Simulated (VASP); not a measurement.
Na4AgS3:

```
Na Ag S
1.0
     0.00000    4.66264    4.66264
     4.66264    0.00000    4.66264
     4.66264    4.66264    0.00000
Na Ag S
4 1 3
Direct
  0.62231 0.62231 0.62231
  0.62231 0.62231 0.13306
  0.62231 0.13306 0.62231
  0.13306 0.62231 0.62231
  0.00000 0.00000 0.00000
  0.25000 0.25000 0.25000
  0.50000 0.50000 0.50000
  0.75000 0.75000 0.75000
```

The cell was generated, and may not be a known phase.

* Program: VASP 6.6.1
* Task: relaxation of cell and atoms
* Functional: PBE
* Potentials or basis: VASP PAW PBE potentials, release 64 (Na_pv, Ag, S)
* Cutoff: 500 eV
* k mesh: 2 × 2 × 2
* Occupations: gaussian, width 0.15 eV
* Spin: no spin polarisation

At the start: pressure 24.6 GPa; volume 25.34 Å³/atom.

Question: How do energy, volume and symmetry change on relaxing?

Answer: Over 8 steps the energy falls by 1102.5 meV/atom and the volume is 52.24 Å³/atom (+106.1 %); space group F-43m (No. 216, to 0.1 Å) before and after.

Step by step:
```
step  energy change (eV)  largest force (eV/Å)  pressure (GPa)  volume (Å³)
   1              0.0000                1.9670           24.61       202.73
   2             -8.3077                0.8677            2.33       339.74
   3             -8.5389                0.8907            1.30       365.27
   4             -8.6269                0.8260           -0.03       420.09
   5             -8.6415                0.8500            0.20       408.01
   6             -8.6427                0.8595            0.30       402.94
   7             -8.7668                0.4727            0.04       409.60
   8             -8.8197                0.0631           -0.19       417.89
```

Final structure:
```
CELL_PARAMETERS angstrom
0.00000 5.93397 5.93397
5.93397 0.00000 5.93397
5.93397 5.93397 0.00000
ATOMIC_POSITIONS crystal
Na 0.62517 0.62517 0.62517
Na 0.62517 0.62517 0.12448
Na 0.62517 0.12448 0.62517
Na 0.12448 0.62517 0.62517
Ag 0.00000 0.00000 0.00000
S 0.25000 0.25000 0.25000
S 0.50000 0.50000 0.50000
S 0.75000 0.75000 0.75000
```

Caveat: the k points lie up to 0.46 Å⁻¹ apart in the final cell, too coarse for converged energies and pressures of a metal; the volume moved by over 15 % at a fixed basis, so the end points are rough; the relaxation stopped at a loose force limit of 0.08 eV/Å, so its end isn't a converged minimum.

Timing: the PBE cell relaxation behind this (8 atoms in its input) took 4 min of wall time on one MPI rank of Intel Xeon 8481C. Command: `mpirun -np 1 vasp_std > vasp.out`. The host was shared with other jobs.
